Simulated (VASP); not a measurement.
# Bi2Se3 (P3m1) in VASP: notebook

Runs on Bi2Se3. Level: PBE. Tasks: relaxation of cell and atoms, single point.

Program: VASP 6.6.1. These are calculated values, not measurements. Logs are shortened: lines on timing, memory, paths and dates and some standing lists are left out, and cuts for length are marked.

### Step 1. The cell of the first run

Symmetry: P3m1, No. 156, trigonal system. Conventional cell: a = 4.157 Å, b = 4.157 Å, c = 10.642 Å, α = 90.00°, β = 90.00°, γ = 120.00°. Bi (site symmetry 3m) has 6 Se at 2.88 to 3.16 Å within 3.8 Å. Within 3.8 Å of Bi (site symmetry 3m) lie 6 Se at 2.86 to 3.11 Å. Within 3.8 Å of Se (site symmetry 3m) lie 3 Bi at 2.86 Å. Se (site symmetry 3m) has 3 Bi at 2.88 Å and 1 Se at 3.66 Å within 3.8 Å. Within 4.3 Å of Se (site symmetry 3m) lie 6 Bi at 3.11 to 3.16 Å and 10 Se at 3.66 to 4.28 Å.

The cell was generated, and may not be a known phase.

### Step 2. Relaxation of cell and atoms, PBE

INCAR reads:

```
PREC = Accurate
ENCUT = 500
EDIFF = 1E-7
ISMEAR = 0
SIGMA = 0.02
LREAL = False
LASPH = True
NELM = 120
ALGO = Normal
ISIF = 3
LWAVE = False
LCHARG = False
GGA = PE
IBRION = 2
NSW = 100
EDIFFG = -0.01
GGA_COMPAT = False
NELMIN = 4
```

KPOINTS reads:

```
regular mesh
0
Gamma
  6 6 4
```

POSCAR reads:

```
Bi2Se3
1.0
    4.1565451268      0.0000000000      0.0000000000
   -2.0782725634      3.5996736718      0.0000000000
    0.0000000000      0.0000000000     10.6417610316
Bi Se
2 3
Direct
    0.0000000000      0.0000000000      0.6651332010
    0.0000000000      0.0000000000      0.2850188377
    0.6666666667      0.3333333333      0.1385299536
    0.3333333333      0.6666666667      0.8148897244
    0.3333333333      0.6666666667      0.4714293234
```

Potentials or basis: VASP PAW PBE potentials, release 64 (Bi_d, Se).

Run with:

```
cat potpaw_PBE.64/Bi_d/POTCAR potpaw_PBE.64/Se/POTCAR > POTCAR
mpirun -np 1 vasp_std > vasp.out
```

OUTCAR:

```text
PREC = Accurate
   ENCUT = 500
   EDIFF = 1E-7
   ISMEAR = 0
   LREAL = False
   LASPH = True
   NELM = 120
   ISIF = 3
   GGA = PE
   IBRION = 2
   NSW = 100
   EDIFFG = -0.01
   NELMIN = 4

 ion  position               nearest neighbor table
   1  0.000  0.000  0.665-   4 2.88   4 2.88   4 2.88   5 3.16   5 3.16   5 3.16
   2  0.000  0.000  0.285-   3 2.86   3 2.86   3 2.86   5 3.11   5 3.11   5 3.11
   3  0.667  0.333  0.139-   2 2.86   2 2.86   2 2.86
   4  0.333  0.667  0.815-   1 2.88   1 2.88   1 2.88
   5  0.333  0.667  0.471-   2 3.11   2 3.11   2 3.11   1 3.16   1 3.16   1 3.16

  LATTYP: Found a hexagonal cell.
 ALAT       =     4.1565451268
 C/A-ratio  =     2.5602419093

  Lattice vectors:

 A1 = (   4.1565451268,   0.0000000000,   0.0000000000)
 A2 = (  -2.0782725634,   3.5996736718,   0.0000000000)
 A3 = (   0.0000000000,   0.0000000000,  10.6417610316)

Analysis of symmetry for initial positions (statically):
=====================================================================
 Subroutine PRICEL returns:
 Original cell was already a primitive cell.

 Routine SETGRP: Setting up the symmetry group for a
 hexagonal supercell.

 Subroutine GETGRP returns: Found  6 space group operations
 (whereof  6 operations were pure point group operations)
 out of a pool of 24 trial point group operations.

The static configuration has the point symmetry C_3v.

Analysis of symmetry for dynamics (positions and initial velocities):
=====================================================================
 Subroutine PRICEL returns:
 Original cell was already a primitive cell.

 Routine SETGRP: Setting up the symmetry group for a
 hexagonal supercell.

 Subroutine GETGRP returns: Found  6 space group operations
 (whereof  6 operations were pure point group operations)
 out of a pool of 24 trial point group operations.

The dynamic configuration has the point symmetry C_3v.

 Subroutine INISYM returns: Found  6 space group operations
 (whereof  6 operations are pure point group operations),
 and found     1 'primitive' translations

----------------------------------------------------------------------------------------

                                     Primitive cell

  volume of cell :     159.2242

  direct lattice vectors                    reciprocal lattice vectors
     4.156545127  0.000000000  0.000000000     0.240584420  0.138901480  0.000000000
    -2.078272563  3.599673672  0.000000000     0.000000000  0.277802960  0.000000000
     0.000000000  0.000000000 10.641761032     0.000000000  0.000000000  0.093969409

  length of vectors
     4.156545127  4.156545127 10.641761032     0.277802960  0.277802960  0.093969409

  position of ions in fractional coordinates (direct lattice)
     0.000000000  0.000000000  0.665133201
     0.000000000  0.000000000  0.285018838
     0.666666667  0.333333333  0.138529954
     0.333333333  0.666666667  0.814889724
     0.333333333  0.666666667  0.471429323

  ion indices of the primitive-cell ions
   primitive index   ion index
                 1           1
                 2           2
                 3           3
                 4           4
                 5           5

----------------------------------------------------------------------------------------

 KPOINTS: regular mesh

Automatic generation of k-mesh.
 Grid dimensions read from file:
 generate k-points for:    6    6    4

 Generating k-lattice:

  Cartesian coordinates                     Fractional coordinates (reciprocal lattice)
     0.040097403  0.023150247  0.000000000     0.166666667 -0.000000000  0.000000000
     0.000000000  0.046300493  0.000000000     0.000000000  0.166666667  0.000000000
     0.000000000  0.000000000  0.023492352     0.000000000  0.000000000  0.250000000

  Length of vectors
     0.046300493  0.046300493  0.023492352

  Shift w.r.t. Gamma in fractional coordinates (k-lattice)
     0.000000000  0.000000000  0.000000000

 Subroutine IBZKPT returns following result:
 ===========================================

 Found     24 irreducible k-points:

 Following reciprocal coordinates:
            Coordinates               Weight
  0.000000  0.000000  0.000000      1.000000
  0.166667  0.000000  0.000000      6.000000
  0.333333 -0.000000  0.000000      6.000000
  0.500000  0.000000  0.000000      3.000000
  0.166667  0.166667  0.000000      6.000000
  0.333333  0.166667  0.000000     12.000000
[... 16 lines left out ...]
  0.333333  0.166667  0.500000     12.000000
  0.333333  0.333333  0.500000      2.000000
   k-points           NKPTS =     24   k-points in BZ     NKDIM =     24   number of bands    NBANDS=     28
   number of dos      NEDOS =    301   number of ions     NIONS =      5
   total plane-waves  NPLWV =  72000
   dimension x,y,z NGX =    30 NGY =   30 NGZ =   80
   dimension x,y,z NGXF=    60 NGYF=   60 NGZF=  160
   ions per type =               2   3
   NGX,Y,Z   is equivalent  to a cutoff of  12.00, 12.00, 12.50 a.u.
   NGXF,Y,Z  is equivalent  to a cutoff of  24.00, 24.00, 25.00 a.u.
 SYSTEM =  unknown system
   PREC   = accura    normal or accurate (medium, high low for compatibility)
   ISTART =      0    job   : 0-new  1-cont  2-samecut
   ICHARG =      2    charge: 1-file 2-atom 10-const
   ISPIN  =      1    spin polarized calculation?
   LNONCOLLINEAR =      F non collinear calculations
   LSORBIT =      F    spin-orbit coupling
   LASPH  =      T    aspherical Exc in radial PAW
   ENCUT  =  500.0 eV  36.75 Ry    6.06 a.u.   7.58  7.58 19.40*2*pi/ulx,y,z
   NELM   =    120;   NELMIN=  4; NELMDL= -5     # of ELM steps
   EDIFF  = 0.1E-06   stopping-criterion for ELM
   LREAL  =      F    real-space projection
   EDIFFG = -.1E-01   stopping-criterion for IOM
   NSW    =    100    number of steps for IOM
   IBRION =      2    ionic relax: 0-MD 1-quasi-New 2-CG
   NFREE  =      1    steps in history (QN), initial steepest desc. (CG)
   ISIF   =      3    stress and relaxation
   ISYM   =      2    0-nonsym 1-usesym 2-fastsym
   POTIM  = 0.5000    time-step for ionic-motion
   TEBEG  =    0.0;   TEEND  =   0.0 temperature during run
   PSTRESS=    0.0 pullay stress
   NELECT =      48.0000    total number of electrons
   NUPDOWN=      -1.0000    fix difference up-down
   EMIN   =  10.00;   EMAX   =-10.00  energy-range for DOS
   EFERMI =   0.00;   METHOD = LEGACY
   ISMEAR =     0;   SIGMA  =   0.02  broadening in eV -4-tet -1-fermi 0-gaus
   EFERMI_NEDOS =   21; number of points for ismear=-14 and -15
   IALGO  =     38    algorithm
   IMIX   =      4    mixing-type and parameters
     AMIX     =   0.40;   BMIX     =  1.00
     AMIX_MAG =   1.60;   BMIX_MAG =  1.00
  volume/ion in A,a.u.               =      31.84       214.90
  Fermi-wavevector in a.u.,A,eV,Ry     =   1.097705  2.074361 16.394417  1.204956
  Thomas-Fermi vector in A             =   2.234069
   LORBIT       =      0    0 simple, 1 ext, 2 COOP (PROOUT), +10 PAW based schemes
   GGA     = PE    functional components
   LHFCALC =     F    Hartree Fock is set to
   AEXX    =    0.0000 exact exchange contribution
   IVDW    =     0    specifies the selected vdW correction
   LEPSILON=     F    determine dielectric tensor
   LRPA    =     F    only Hartree local field effects (RPA)
 conjugate gradient relaxation of ions
 non-spin polarized calculation
 Gauss-broadening in eV      SIGMA  =   0.02
  energy-cutoff  :      500.00
  volume of cell :      159.22
 maximum number of plane-waves:      4071
   NGX = 15   NGY = 15   NGZ = 39

--------------------------------------- Ionic step        1  -------------------------------------------

 number of electron      48.0000001 magnetization

 Free energy of the ion-electron system (eV)
  ---------------------------------------------------
  ext. energy  EPLUGINS =         0.00000000
  ---------------------------------------------------
  free energy    TOTEN  =       -19.86973442 eV

  energy without entropy =      -19.86973442  energy(sigma->0) =      -19.86973442

------------------------ aborting loop because EDIFF is reached ----------------------------------------

  FORCE on cell =-STRESS in cart. coord.  units (eV):
  Direction    XX          YY          ZZ          XY          YZ          ZX
  --------------------------------------------------------------------------------------
  -------------------------------------------------------------------------------------
  Total        0.0737789      0.0737789      1.0610930      0.0000000     -0.0000000      0.0000000
  in kB        0.7423926      0.7423926     10.6771386      0.0000000     -0.0000000      0.0000000
  external PRESSURE =       4.0539746 kB  Pullay stress =       0.0000000 kB

 VOLUME and BASIS-vectors are now :
 -----------------------------------------------------------------------------
  energy-cutoff  :      500.00
  volume of cell :      159.22
      direct lattice vectors                 reciprocal lattice vectors
     4.156545127  0.000000000  0.000000000     0.240584420  0.138901480  0.000000000
    -2.078272563  3.599673672  0.000000000     0.000000000  0.277802960  0.000000000
     0.000000000  0.000000000 10.641761032     0.000000000  0.000000000  0.093969409

 POSITION                                       TOTAL-FORCE (eV/Angst)
 -----------------------------------------------------------------------------------
      0.00000      0.00000      7.07819        -0.000000      0.000000     -0.053407
      0.00000      0.00000      3.03310         0.000000      0.000000      0.070002
      2.07827      1.19989      1.47420        -0.000000      0.000000     -0.150007
     -0.00000      2.39978      8.67186         0.000000     -0.000000      0.223192
     -0.00000      2.39978      5.01684         0.000000     -0.000000     -0.089780
 -----------------------------------------------------------------------------------
    total drift:                                0.000000      0.000000      0.000428

  FREE ENERGIE OF THE ION-ELECTRON SYSTEM (eV)
  ---------------------------------------------------
  free  energy   TOTEN  =       -19.8697344234 eV
[... 104 lines left out ...]
 POSITION                                       TOTAL-FORCE (eV/Angst)
 -----------------------------------------------------------------------------------
      2.07079      3.58671      7.16784        -0.000000     -0.000000      0.014936
      0.00000     -0.00000      3.07543        -0.000000      0.000000     -0.002130
      2.07079      1.19557      1.48506        -0.000000      0.000000     -0.001779
     -0.00000      2.39114      8.79727         0.000000     -0.000000      0.003570
     -0.00000      2.39114      5.07378        -0.000000      0.000000     -0.014597
 -----------------------------------------------------------------------------------
    total drift:                                0.000000     -0.000000      0.000362

  FREE ENERGIE OF THE ION-ELECTRON SYSTEM (eV)
  ---------------------------------------------------
  free  energy   TOTEN  =       -19.8795266854 eV

  energy  without entropy=      -19.8795266854  energy(sigma->0) =      -19.87952669

--------------------------------------- Ionic step        5  -------------------------------------------

 number of electron      48.0000004 magnetization

 Free energy of the ion-electron system (eV)
  ---------------------------------------------------
  ext. energy  EPLUGINS =         0.00000000
  ---------------------------------------------------
  free energy    TOTEN  =       -19.87979478 eV

  energy without entropy =      -19.87979478  energy(sigma->0) =      -19.87979478

 E-fermi :   3.5440     XC(G=0):  -8.8445

 val. band max:        3.4040530707   @ k =   0.1667   0.0000   0.5000
 cond. band min:       4.2271493264   @ k =   0.0000   0.0000   0.0000
 fundamental gap:      0.8230962557
 Fermi energy:         3.5440037344

 k-point     1 :       0.0000    0.0000    0.0000
  band No.  band energies     occupation
      1     -19.5560      2.00000
      2     -19.5560      2.00000
      3     -19.5186      2.00000
      4     -19.5077      2.00000
      5     -19.5077      2.00000
      6     -19.2365      2.00000
[... 20 lines left out ...]
     27       5.6252      0.00000
     28       6.0578      0.00000
[... 724 lines left out ...]
 VOLUME and BASIS-vectors are now :
 -----------------------------------------------------------------------------
  energy-cutoff  :      500.00
  volume of cell :      159.73
      direct lattice vectors                 reciprocal lattice vectors
     4.133316726 -0.000000000 -0.000000000     0.241936456  0.139682078  0.000000000
    -2.066658363  3.579557286  0.000000000     0.000000000  0.279364156  0.000000000
     0.000000000 -0.000000000 10.796178198    -0.000000000 -0.000000000  0.092625370

 POSITION                                       TOTAL-FORCE (eV/Angst)
 -----------------------------------------------------------------------------------
      0.00000     -0.00000      7.17992        -0.000000     -0.000000      0.005042
     -0.00000     -0.00000      3.08051         0.000000     -0.000000      0.004875
      2.06666      1.19319      1.48681        -0.000000      0.000000     -0.009427
     -0.00000      2.38637      8.81336         0.000000      0.000000     -0.002084
     -0.00000      2.38637      5.08034         0.000000     -0.000000      0.001593
 -----------------------------------------------------------------------------------
    total drift:                                0.000000     -0.000000      0.000271

  FREE ENERGIE OF THE ION-ELECTRON SYSTEM (eV)
  ---------------------------------------------------
  free  energy   TOTEN  =       -19.8797947809 eV

  energy  without entropy=      -19.8797947809  energy(sigma->0) =      -19.87979478

 reached required accuracy - stopping structural energy minimisation
```

It took 11 min on 1 thread of Oxide Virtual Turin-like, shared host; peak memory 0.28 GiB.

What came out:

```yaml
Free_energy: -19.8798 eV
Relaxed_volume: 31.95 Å³/atom
Relaxed_cell: a = 4.133 Å, b = 4.133 Å, c = 10.796 Å, α = 90.00°, β = 90.00°, γ = 120.00°
Space_group_after_relaxing_to_0.1_Å: P3m1 (No. 156)
Energy_gained_by_relaxing: 2.0 meV/atom
Ionic_steps: 5
Pressure_after_relaxing: 0.0 GPa
Largest_force_after_relaxing: 0.009 eV/Å
Band_gap_on_the_k_mesh: 0.82 eV (least direct gap 0.95 eV)
```

Forces on the atoms (eV/Å):
```
Bi   0.000  0.000  0.005
Bi   0.000  0.000  0.005
Se   0.000  0.000 -0.009
Se   0.000  0.000 -0.002
Se   0.000  0.000  0.002
```

Step by step:
```tsv
step	energy change (eV)	largest force (eV/Å)	pressure (GPa)	volume (Å³)
1	0.0000	0.2232	0.41	159.22
2	-0.0069	0.0456	-0.36	161.08
3	-0.0069	0.0492	-0.29	160.92
4	-0.0098	0.0149	-0.10	160.11
5	-0.0101	0.0094	0.00	159.73
```

Final structure:
```cif
data_structure
_symmetry_space_group_name_H-M 'P 1'
_symmetry_Int_Tables_number 1
_cell_length_a 4.1333
_cell_length_b 4.1333
_cell_length_c 10.7962
_cell_angle_alpha 90.000
_cell_angle_beta 90.000
_cell_angle_gamma 120.000
_cell_volume 159.73
loop_
_atom_site_label
_atom_site_type_symbol
_atom_site_fract_x
_atom_site_fract_y
_atom_site_fract_z
_atom_site_occupancy
Bi1 Bi 0.00000 0.00000 0.66504 1
Bi2 Bi 0.00000 0.00000 0.28533 1
Se1 Se 0.66667 0.33333 0.13772 1
Se2 Se 0.33333 0.66667 0.81634 1
Se3 Se 0.33333 0.66667 0.47057 1
```

Levels at points of the mesh, in eV from the valence-band top:
```csv
k point,band 22,band 23,band 24,band 25,band 26,band 27
"(0.00, 0.00, 0.00)",-0.47,-0.47,-0.12,0.82,2.22,2.22
"(0.50, 0.00, 0.00)",-1.24,-0.87,-0.46,1.18,2.29,2.66
"(0.00, 0.00, 0.50)",-0.57,-0.50,-0.50,1.05,2.25,2.25
"(0.50, 0.00, 0.50)",-1.01,-0.84,-0.79,1.46,1.95,2.48
```

Caveat: spin-orbit coupling is left out, which moves the levels of the heavy elements; this functional lacks dispersion, which binds layers or chains, so the pressure and a relaxed spacing across them are unreliable. A k mesh can miss the band edges.

### Step 3. Single point, PBE

This run uses another cell than the first one, of 31.98 Å³/atom.

INCAR reads:

```
SYSTEM = Bi2Se3
  ALGO = Normal
  EDIFF = 1E-6
  ENCUT = 500
  GGA = PE
  GGA_COMPAT = .FALSE.
  ISIF = 2
  ISMEAR = 0
  LASPH = .TRUE.
  LCHARG = .FALSE.
  LREAL = .FALSE.
  LWAVE = .FALSE.
  NBANDS = 32
  NELM = 120
  PREC = Accurate
  SIGMA = 0.02
```

KPOINTS reads:

```
k-points
0
G
  12 12 4
  0 0 0
```

POSCAR reads:

```
Bi2Se3
1.0
    4.1335170192      0.0000000000      0.0000000000
   -2.0667585096      3.5797307456      0.0000000000
    0.0000000000      0.0000000000     10.8066075826
Bi Se
2 3
Direct
    0.0000000000      0.0000000000      0.6650811740
    0.0000000000      0.0000000000      0.2855281671
    0.6666666667      0.3333333333      0.1380954403
    0.3333333333      0.6666666667      0.8159153536
    0.3333333333      0.6666666667      0.4703809052
```

Potentials or basis: VASP PAW PBE potentials, release 64 (Bi_d, Se).

Run with:

```
cat potpaw_PBE.64/Bi_d/POTCAR potpaw_PBE.64/Se/POTCAR > POTCAR
mpirun -np 1 vasp_std > vasp.out
```

Wall time 8.6 min (1 thread of Oxide Virtual Turin-like, shared host); peak memory 0.39 GiB.

Results (log left out):

| Item | Value |
| --- | --- |
| Free energy | -19.8876 eV |
| Pressure | 0.0 GPa |
| Largest force | 0.010 eV/Å |
| Band gap on the k mesh | 0.78 eV (least direct gap 0.95 eV) |

Forces in eV/Å, atoms in the order of the input:
```
Bi   0.000  0.000 -0.010
Bi   0.000  0.000  0.006
Se   0.000  0.000 -0.006
Se   0.000  0.000  0.008
Se   0.000  0.000  0.003
```

Levels at points of the mesh, in eV from the valence-band top:
```
           k point  band 20  band 21  band 22  band 23  band 24  band 25  band 26  band 27  band 28  band 29
(0.00, 0.00, 0.00)    -1.13    -1.13    -0.52    -0.52    -0.17     0.78     2.18     2.18     2.62     2.62
(0.50, 0.00, 0.00)    -2.19    -2.18    -1.28    -0.91    -0.51     1.14     2.25     2.62     3.19     3.81
(0.00, 0.00, 0.50)    -1.09    -1.09    -0.61    -0.54    -0.54     1.00     2.21     2.21     2.60     2.60
(0.50, 0.00, 0.50)    -2.28    -1.82    -1.06    -0.88    -0.83     1.42     1.91     2.44     3.22     3.73
```

Caveat: spin-orbit coupling is left out, which moves the levels of the heavy elements; this functional lacks dispersion, which binds layers or chains, so the pressure and a relaxed spacing across them are unreliable. A k mesh can miss the band edges.
